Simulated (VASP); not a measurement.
A run of VASP 6.6.1 is set up as follows.

File INCAR:

```
ALGO = Normal
EDIFF = 1E-6
ENCUT = 600
GGA = PE
GGA_COMPAT = F
ISIF = 2
ISMEAR = 0
IVDW = 12
LASPH = T
LCHARG = F
LREAL = F
LWAVE = F
NBANDS = 15
NELM = 120
PREC = Accurate
SIGMA = 0.02
```

KPOINTS

```
k-points
0
Gamma
  6 6 4
```

The input POSCAR:

```
MgI2
1.0
    4.1400000000      0.0000000000      0.0000000000
   -2.0700000000      3.5853451717      0.0000000000
    0.0000000000      0.0000000000      6.8800000000
Mg I
1 2
Direct
    0.0000000000      0.0000000000      0.0000000000
    0.3333333333      0.6666666667      0.2500000000
    0.6666666667      0.3333333333      0.7500000000
```

Potentials or basis: VASP PAW PBE potentials, release 64 (Mg, I).

The run is started by

```sh
$ cat potpaw_PBE.64/Mg/POTCAR potpaw_PBE.64/I/POTCAR > POTCAR
$ mpirun -np 1 vasp_std > vasp.out
```

Problem. Predict the pressure.

Solution. -0.9 GPa.

Problem. Predict the band gap on the k mesh.

Solution. 3.47 eV (least direct gap 3.63 eV).

Forces on the atoms (eV/Å):
```
Mg   0.000  0.000  0.000
I    0.000  0.000 -0.257
I    0.000  0.000  0.257
```

Caveat: spin-orbit coupling is left out, which moves the levels of the heavy elements. A k mesh can miss the band edges.

The PBE+D3(BJ) single point behind this (3 atoms in its input) took 49 s (wall time) on one MPI rank of Intel Xeon (Emerald Rapids). The host was shared with other jobs, which can slow a run.
